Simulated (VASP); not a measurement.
Hf: single point with PBEsol

The system is Hf.

```
Hf
1.0
    -1.62020    1.62020    1.62020
     1.62020   -1.62020    1.62020
     1.62020    1.62020   -1.62020
Hf
1
Direct
  0.00000 0.00000 0.00000
```

This isn't the form of Hf at room conditions, which is hcp.

| Property | Result |
| --- | --- |
| Program | VASP 6.6.1 |
| Task | single point |
| Functional | PBEsol |
| Potentials or basis | VASP PAW PBE potentials, release 64 (Hf_pv) |
| Cutoff | 500 eV |
| k mesh | 20 × 20 × 20 |
| Occupations | gaussian, width 0.05 eV |
| Spin | no spin polarisation |

```
Pressure               : 34.2 GPa
Band gap on the k mesh : zero (bands 5 and 6 overlap by 2.53 eV)
```

Levels at points of the mesh, in eV from the Fermi level:
```tsv
k point	band 3	band 4	band 5	band 6	band 7	band 8
(0.00, 0.00, 0.00)	-28.69	-7.80	1.67	1.67	1.67	5.34
(0.50, 0.00, 0.00)	-28.72	-4.34	-1.12	2.62	5.39	6.69
(0.50, 0.50, 0.50)	-30.01	-3.98	-3.98	9.09	9.09	9.09
```

It took 38 s on 1 thread of Intel Xeon 8481C, on a shared host, peak memory 0.16 GiB.

Caveat: the cell stands under pressure; the PAW data sets were made with another functional, which shifts forces and pressure a little; spin-orbit coupling is left out, which moves the levels of the heavy elements.
